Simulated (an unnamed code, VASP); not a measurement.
## BaH2 in VASP and in the unnamed code

```
Ba H
1.0
     6.80233    0.00000    0.00000
     0.00000    4.14958    0.00000
     0.00000    0.00000    7.86160
Ba H
4 8
Direct
  0.26075 0.25000 0.88661
  0.23925 0.75000 0.38661
  0.76075 0.25000 0.61339
  0.73925 0.75000 0.11339
  0.02840 0.25000 0.18070
  0.47160 0.75000 0.68070
  0.52840 0.25000 0.31930
  0.97160 0.75000 0.81930
  0.64566 0.25000 0.92902
  0.85434 0.75000 0.42902
  0.14566 0.25000 0.57098
  0.35434 0.75000 0.07098
```

Alike in both runs: functional r2SCAN; k mesh 4 × 6 × 4; occupations fermi-dirac, width 0.02 eV; no spin polarisation.

The unnamed code relaxed the structure, and its values are those at the end. VASP's run is a single point on that final structure, the one shown.

```csv
,VASP,unnamed code
version,VASP 6.6.1,unnamed code
potentials or method,"VASP PAW PBE potentials, release 64 (Ba_sv, H)",PAW plane waves
plane-wave cutoff (eV),520,500
valence electrons in the cell,48,48
```

The unnamed code gave:

```
gap on the k mesh at the Fermi level (eV) : 3.33
pressure (GPa)                            : 0.0
rms of the force components (eV/Å)        : 0.000
```

Problem. Estimate VASP's values.

Solution. gap on the k mesh at the Fermi level (eV): 3.32; pressure (GPa): 0.4; rms of the force components (eV/Å): 0.005.

VASP's potentials were made for PBE, not for r2SCAN.

Neither program's run includes spin-orbit coupling.

How long it took:

- unnamed code: 38 s of wall time on 4 threads of an Intel Xeon 6975P-C (Granite Rapids), started by `dft run input.yaml --threads 4 --pin off --max-ram 10240MiB --backend cpu --events-out ev --progress --plain --runs-dir out`.

Each run was timed once on a host shared with other jobs, which can slow it. The unnamed code's time covers its whole relaxation, of 6 steps. The unnamed code was a development build.
